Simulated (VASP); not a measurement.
# SnC2 (I4/mcm) in VASP: relaxation of cell and atoms with PBE

Aim: the relaxation of cell and atoms of SnC2 with PBE.

Everything below comes from runs of VASP 6.6.1. Logs are shortened: lines on timing, memory, paths and dates and some standing lists are left out, and cuts for length are marked.

## (1) The cell of the first run

Symmetry: I4/mcm, No. 140, tetragonal system. The conventional cell has a = 5.116 Å, b = 5.116 Å, c = 6.276 Å, α = 90.00°, β = 90.00°, γ = 90.00°. Sn (site symmetry 422) has 16 C at 2.66 to 3.43 Å and 6 Sn at 3.14 to 3.62 Å within 3.7 Å. C (site symmetry m2m) has 1 C at 1.28 Å within 1.7 Å.

The cell was generated, and may not be a known phase.

## (2) Relaxation of cell and atoms, PBE

Contents of INCAR:

```
SYSTEM = SnC2
PREC     = Accurate       ! precision mode
ENCUT    = 600            ! plane-wave cutoff, eV
EDIFF    = 1E-7           ! SCF threshold, eV
ISMEAR   = 0              ! smearing method
SIGMA    = 0.1            ! smearing width, eV
LREAL    = .FALSE.        ! projectors in reciprocal space
LASPH    = .TRUE.         ! aspherical terms in the spheres
NELM     = 120            ! most SCF steps
ALGO     = Normal         ! electronic algorithm
ISIF     = 3              ! what is computed and relaxed
LWAVE    = .FALSE.        ! write WAVECAR
LCHARG   = .FALSE.        ! write CHGCAR
GGA      = PE             ! functional
IBRION   = 2              ! ionic algorithm
NSW      = 100            ! ionic steps
EDIFFG   = -0.01          ! ionic threshold
GGA_COMPAT= .FALSE.      
NELMIN   = 4
```

Contents of KPOINTS:

```
Automatic mesh
0
G
  10 10 10
  0 0 0
```

Contents of POSCAR:

```
SnC2
1.0
   -2.5582282352      2.5582282352      3.1381187875
    2.5582282352     -2.5582282352      3.1381187875
    2.5582282352      2.5582282352     -3.1381187875
Sn C
2 4
Direct
    0.2500000000      0.2500000000      0.0000000000
    0.7500000000      0.7500000000      0.0000000000
    0.5887785106      0.0887785106      0.6775570213
    0.0887785106      0.4112214894      0.5000000000
    0.4112214894      0.9112214894      0.3224429787
    0.9112214894      0.5887785106      0.5000000000
```

Potentials or basis: VASP PAW PBE potentials, release 64 (Sn_d, C).

Launch:

```
cat potpaw_PBE.64/Sn_d/POTCAR potpaw_PBE.64/C/POTCAR > POTCAR
mpirun -np 1 vasp_std > vasp.out
```

OUTCAR:

```text
SYSTEM = SnC2
   PREC = Accurate
   ENCUT = 600
   EDIFF = 1E-7
   ISMEAR = 0
   LREAL = .FALSE.
   LASPH = .TRUE.
   NELM = 120
   ISIF = 3
   GGA = PE
   IBRION = 2
   NSW = 100
   EDIFFG = -0.01
   NELMIN = 4

 ion  position               nearest neighbor table
   1  0.250  0.250  0.000-   3 2.66   5 2.66   4 2.66   6 2.66   4 2.66   6 2.66   5 2.66   3 2.66
                             2 3.14   2 3.14   2 3.62   2 3.62   2 3.62   2 3.62
   2  0.750  0.750  0.000-   3 2.66   5 2.66   4 2.66   6 2.66   6 2.66   4 2.66   3 2.66   5 2.66
                             1 3.14   1 3.14   1 3.62   1 3.62   1 3.62   1 3.62
   3  0.589  0.089  0.678-   5 1.28   2 2.66   1 2.66   2 2.66   1 2.66
   4  0.089  0.411  0.500-   6 1.28   1 2.66   2 2.66   1 2.66   2 2.66
   5  0.411  0.911  0.322-   3 1.28   2 2.66   1 2.66   1 2.66   2 2.66
   6  0.911  0.589  0.500-   4 1.28   2 2.66   1 2.66   2 2.66   1 2.66

  LATTYP: Found a body centered tetragonal cell.
 ALAT       =     5.1164564704
 C/A-ratio  =     1.2266766289

  Lattice vectors:

 A1 = (  -2.5582282352,   2.5582282352,   3.1381187875)
 A2 = (   2.5582282352,  -2.5582282352,   3.1381187875)
 A3 = (   2.5582282352,   2.5582282352,  -3.1381187875)

Analysis of symmetry for initial positions (statically):
=====================================================================
 Subroutine PRICEL returns:
 Original cell was already a primitive cell.

 Routine SETGRP: Setting up the symmetry group for a
 body centered tetragonal supercell.

 Subroutine GETGRP returns: Found 16 space group operations
 (whereof  8 operations were pure point group operations)
 out of a pool of 16 trial point group operations.

The static configuration has the point symmetry C_4h.
 The point group associated with its full space group is D_4h.

Analysis of symmetry for dynamics (positions and initial velocities):
=====================================================================
 Subroutine PRICEL returns:
 Original cell was already a primitive cell.

 Routine SETGRP: Setting up the symmetry group for a
 body centered tetragonal supercell.

 Subroutine GETGRP returns: Found 16 space group operations
 (whereof  8 operations were pure point group operations)
 out of a pool of 16 trial point group operations.

The dynamic configuration has the point symmetry C_4h.
 The point group associated with its full space group is D_4h.

 Subroutine INISYM returns: Found 16 space group operations
 (whereof  8 operations are pure point group operations),
 and found     1 'primitive' translations

----------------------------------------------------------------------------------------

[... 107 lines left out ...]
   ISYM   =      2    0-nonsym 1-usesym 2-fastsym
   POTIM  = 0.5000    time-step for ionic-motion
   TEBEG  =    0.0;   TEEND  =   0.0 temperature during run
   PSTRESS=    0.0 pullay stress
   NELECT =      44.0000    total number of electrons
   NUPDOWN=      -1.0000    fix difference up-down
   EMIN   =  10.00;   EMAX   =-10.00  energy-range for DOS
   EFERMI =   0.00;   METHOD = LEGACY
   ISMEAR =     0;   SIGMA  =   0.10  broadening in eV -4-tet -1-fermi 0-gaus
   EFERMI_NEDOS =   21; number of points for ismear=-14 and -15
   IALGO  =     38    algorithm
   IMIX   =      4    mixing-type and parameters
     AMIX     =   0.40;   BMIX     =  1.00
     AMIX_MAG =   1.60;   BMIX_MAG =  1.00
  volume/ion in A,a.u.               =      13.69        92.40
  Fermi-wavevector in a.u.,A,eV,Ry     =   1.329504  2.512399 24.049408  1.767582
  Thomas-Fermi vector in A             =   2.458662
   LORBIT       =      0    0 simple, 1 ext, 2 COOP (PROOUT), +10 PAW based schemes
   GGA     = PE    functional components
   LHFCALC =     F    Hartree Fock is set to
   AEXX    =    0.0000 exact exchange contribution
   IVDW    =     0    specifies the selected vdW correction
   LEPSILON=     F    determine dielectric tensor
   LRPA    =     F    only Hartree local field effects (RPA)
 conjugate gradient relaxation of ions
 non-spin polarized calculation
 Gauss-broadening in eV      SIGMA  =   0.10
  energy-cutoff  :      600.00
  volume of cell :       82.15
 maximum number of plane-waves:      2781
 NGX is ok and might be reduce to    40
   NGX = 19   NGY = 19   NGZ = 19

--------------------------------------- Ionic step        1  -------------------------------------------

 number of electron      44.0000000 magnetization

 Free energy of the ion-electron system (eV)
  ---------------------------------------------------
  ext. energy  EPLUGINS =         0.00000000
  ---------------------------------------------------
  free energy    TOTEN  =       -36.00330718 eV

  energy without entropy =      -35.99612292  energy(sigma->0) =      -35.99971505

------------------------ aborting loop because EDIFF is reached ----------------------------------------

  FORCE on cell =-STRESS in cart. coord.  units (eV):
  Direction    XX          YY          ZZ          XY          YZ          ZX
  --------------------------------------------------------------------------------------
  -------------------------------------------------------------------------------------
  Total        0.0282859      0.0282859     -0.0411325      0.0000000     -0.0000000      0.0000000
  in kB        0.5516618      0.5516618     -0.8022094      0.0000000     -0.0000000      0.0000000
  external PRESSURE =       0.1003714 kB  Pullay stress =       0.0000000 kB
[... 147 lines left out ...]
--------------------------------------- Ionic step        5  -------------------------------------------

 number of electron      44.0000004 magnetization

 Free energy of the ion-electron system (eV)
  ---------------------------------------------------
  ext. energy  EPLUGINS =         0.00000000
  ---------------------------------------------------
  free energy    TOTEN  =       -36.00445550 eV

  energy without entropy =      -35.99670351  energy(sigma->0) =      -36.00057950

 E-fermi :   7.0156     XC(G=0): -11.0887

 val. band max:        6.9946605519   @ k =  -0.4000   0.2000   0.0000
 cond. band min:       7.0342828422   @ k =  -0.3000   0.3000   0.1000
 fundamental gap:      0.0396222902
 Fermi energy:         7.0155573135

 k-point     1 :       0.0000    0.0000    0.0000
  band No.  band energies     occupation
      1     -14.5272      2.00000
      2     -14.4186      2.00000
      3     -14.4186      2.00000
      4     -14.4063      2.00000
      5     -14.3616      2.00000
      6     -14.3195      2.00000
[... 685 lines left out ...]
     25      10.9496      0.00000
     26      11.1204      0.00000

 [... further k-points ...]
[... 5 lines left out ...]
  --------------------------------------------------------------------------------------
  -------------------------------------------------------------------------------------
  Total        0.0074442      0.0074442     -0.0234216      0.0000000      0.0000000      0.0000000
  in kB        0.1460970      0.1460970     -0.4596613      0.0000000      0.0000000      0.0000000
  external PRESSURE =      -0.0558224 kB  Pullay stress =       0.0000000 kB
[... 21 lines left out ...]
  FREE ENERGIE OF THE ION-ELECTRON SYSTEM (eV)
  ---------------------------------------------------
  free  energy   TOTEN  =       -36.0044555034 eV

  energy  without entropy=      -35.9967035051  energy(sigma->0) =      -36.00057950

 reached required accuracy - stopping structural energy minimisation
```

Run time: 26 min. Hardware: 1 thread of Oxide Virtual Turin-like, shared host; peak memory 0.38 GiB.

Results:

```
Free energy                           : -36.0045 eV
Relaxed volume                        : 13.61 Å³/atom
Relaxed cell                          : a = 4.780 Å, b = 4.780 Å, c = 4.780 Å, α = 115.48°, β = 115.48°, γ = 98.02°
Space group after relaxing (to 0.1 Å) : I4/mcm (No. 140)
Energy gained by relaxing             : 0.2 meV/atom
Ionic steps                           : 5
Pressure after relaxing               : 0.0 GPa
Band gap on the k mesh                : zero (bands 22 and 23 overlap by 2.64 eV)
```

Forces in eV/Å, atoms in the order of the input:
```
Sn   0.000  0.000  0.000
Sn   0.000  0.000  0.000
C    0.002  0.002  0.000
C   -0.002  0.002  0.000
C   -0.002 -0.002  0.000
C    0.002 -0.002  0.000
```

The path:
```csv
step,energy change (eV),largest force (eV/Å),pressure (GPa),volume (Å³)
1,0.0000,0.1756,0.01,82.15
2,0.0107,0.7681,-1.86,82.16
3,-0.0005,0.0021,-0.32,82.15
4,-0.0010,0.0022,-0.16,81.88
5,-0.0011,0.0024,-0.01,81.64
```

Final structure:
```xyz
6
Lattice="-2.5514 2.5514 3.1354 2.5514 -2.5514 3.1354 2.5514 2.5514 -3.1354" Properties=species:S:1:pos:R:3 pbc="T T T"
Sn    0.0000    0.0000    1.5677
Sn    0.0000    0.0000    4.7030
C     0.4554    3.0068    0.0000
C     2.0959    0.4554    0.0000
C     2.0959   -0.4554    3.1354
C     0.4554    2.0959    3.1354
```

Caveat: spin-orbit coupling is left out, which moves the levels of the heavy elements.

The gap in the log of VASP goes by the Fermi energy; the results here count the filled bands.